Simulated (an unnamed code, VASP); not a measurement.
## Two plane-wave programs on Na3TlS3

```
Na Tl S
1.0
     6.02495    3.47850    1.54969
    -6.02495    3.47850    1.54969
     0.00000   -6.95701    1.54969
Na Tl S
3 1 3
Direct
  0.57715 0.57715 0.02523
  0.57715 0.02523 0.57715
  0.02523 0.57715 0.57715
  0.94959 0.94959 0.94959
  0.65840 0.00598 0.00598
  0.00598 0.00598 0.65840
  0.00598 0.65840 0.00598
```

Alike in both runs: task single point; functional r2SCAN; dispersion rVV10; k mesh 8 × 8 × 8; occupations fermi-dirac, width 0.03 eV; no spin polarisation.

|  | VASP | unnamed code |
| --- | --- | --- |
| version | VASP 6.6.1 | unnamed code |
| potentials or method | VASP PAW PBE potentials, release 64 (Na_pv, Tl_d, S) | plane waves, PAW |
| plane-wave cutoff (eV) | 550 | 500 |
| valence electrons in the cell | 52 | 58 |

The unnamed code gave:

| Quantity | Value |
| --- | --- |
| gap on the k mesh at the Fermi level (eV) | 1.90 |
| pressure (GPa) | 0.0 |
| rms of the force components (eV/Å) | 0.002 |

Q: Which values does VASP return?

A: gap on the k mesh at the Fermi level (eV): 1.92; pressure (GPa): -0.1; rms of the force components (eV/Å): 0.014.

VASP's potentials were made for PBE, not for r2SCAN. Atom by atom the forces differ by 0.015 eV/Å (rms over components). VASP's potentials hold 52 valence electrons a cell and the unnamed code's 58, so a difference there can come from the potentials and not from the codes.

Spin-orbit coupling is off throughout.

Run times:

|  | VASP | unnamed code |
| --- | --- | --- |
| wall time | not given | 33 s |
| run on | 1 core | 4 threads |
| processor | Intel Xeon 8259CL | Arm Neoverse V1 |
| launch command | `mpirun -np 1 vasp_std > vasp.out` | `dft run input.yaml --threads 4 --pin off --max-ram 4608MiB --backend cpu --events-out ev --progress --plain --runs-dir out` |

Each time is that of a single run on a host shared with other jobs, which can slow it. A time includes anything else that the run computed. The unnamed code was a development build.
